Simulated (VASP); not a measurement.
**Pd: single point with LDA**

Pd, a slab with vacuum:

```xyz
12
Lattice="5.5013 0.0000 0.0000 2.7506 4.7643 0.0000 0.0000 0.0000 16.4918" Properties=species:S:1:pos:R:3 pbc="T T T"
Pd    1.3753    0.7940    1.0000
Pd    4.1260    0.7940    1.0000
Pd    2.7506    3.1762    1.0000
Pd    5.5013    3.1762    1.0000
Pd   -0.7342    1.3807    3.2818
Pd    2.1864    1.7320    3.6691
Pd    0.9531    4.3587    2.9938
Pd    3.6326    4.0700    3.0829
Pd    0.5098    1.0992    5.7193
Pd    3.3574    0.3773    5.8720
Pd    2.0047    3.3605    5.6723
Pd    4.4414    3.0269    5.3197
```

```json
{
  "Program": "VASP 6.6.1",
  "Task": "single point",
  "Functional": "LDA",
  "Potentials or basis": "VASP PAW LDA potentials, release 64 (Pd)",
  "Cutoff": "520 eV",
  "k mesh": "3 × 3 × 1",
  "Occupations": "fermi-dirac, width 0.1 eV",
  "Spin": "no spin polarisation"
}
```

```json
{
 "Largest force": "8.674 eV/Å",
 "Band gap on the k mesh": "zero (bands 60 and 61 overlap by 0.33 eV)"
}
```

Forces in eV/Å, atoms in the order of the input:
```
Pd   0.153  0.412  0.417
Pd  -0.075  0.944 -2.724
Pd  -0.547 -0.772 -0.667
Pd  -0.402 -0.659  0.033
Pd   4.595  7.072  2.021
Pd  -0.565 -0.001 -0.380
Pd  -4.077 -7.429  1.853
Pd   0.851  0.038  1.441
Pd   0.646 -0.979 -0.621
Pd  -2.107  2.702 -0.796
Pd   1.008 -1.930 -0.667
Pd   0.519  0.604  0.091
```

Levels at points of the mesh, in eV from the Fermi level:
| k point | band 58 | band 59 | band 60 | band 61 | band 62 | band 63 |
| --- | --- | --- | --- | --- | --- | --- |
| (0.00, 0.00, 0.00) | 0.07 | 0.12 | 0.26 | 0.29 | 0.31 | 0.39 |

It took 17 min on 1 thread of AMD EPYC 7571, on a shared host, peak memory 0.4 GiB.

Caveat: the k points lie up to 0.44 Å⁻¹ apart; the atoms stand as in a frame of molecular dynamics; there is no dipole correction, which matters where the two faces differ.
